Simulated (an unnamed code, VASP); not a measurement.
# Ga2SnO2: VASP beside the unnamed code

```
Ga Sn O
1.0
     3.09177    0.00000    0.00000
    -1.54589    2.67756    0.00000
     0.00000    0.00000    9.31841
Ga Sn O
2 1 2
Direct
  0.66667 0.33333 0.37214
  0.33333 0.66667 0.62786
  0.00000 0.00000 0.00000
  0.33333 0.66667 0.26899
  0.66667 0.33333 0.73101
```

Alike in both runs: functional PBE; k mesh 12 × 12 × 4; occupations gaussian, width 0.1 eV; no spin polarisation.

The unnamed code relaxed the structure, and its values are those at the end. VASP's run is a single point on that final structure, the one shown.

|  | VASP | unnamed code |
| --- | --- | --- |
| version | VASP 6.6.1 | unnamed code |
| potentials or method | VASP PAW PBE potentials, release 64 (Ga_d, Sn_d, O) | scalar-relativistic, plane waves, PAW |
| plane-wave cutoff (eV) | 520 | 420 |
| valence electrons in the cell | 52 | 52 |

|  | VASP | unnamed code | unnamed code less VASP |
| --- | --- | --- | --- |
| gap on the k mesh at the Fermi level (eV) | none | none | - |
| pressure (GPa) | 0.3 | 0.0 | -0.30 |
| rms of the force components (eV/Å) | 0.033 | 0.000 | -0.0327 |

A gap of «none» marks a metal or a gap that the smearing closes.

Cost of the runs:

|  | VASP | unnamed code |
| --- | --- | --- |
| wall time | not given | 125 s |
| run on | 1 core | 1 thread |
| processor | Intel Xeon 8259CL | Intel Xeon Platinum 8259CL (Skylake/Cascade Lake) |
| launch command | `mpirun -np 1 vasp_std > vasp.out` | `dft run input.yaml --threads 1 --pin off --max-ram 2560MiB --backend cpu --events-out ev --progress --plain --runs-dir out` |

Each run was timed once on a host shared with other jobs, which can slow it. The unnamed code's time covers its whole relaxation, of 13 steps. The unnamed code was a development build.
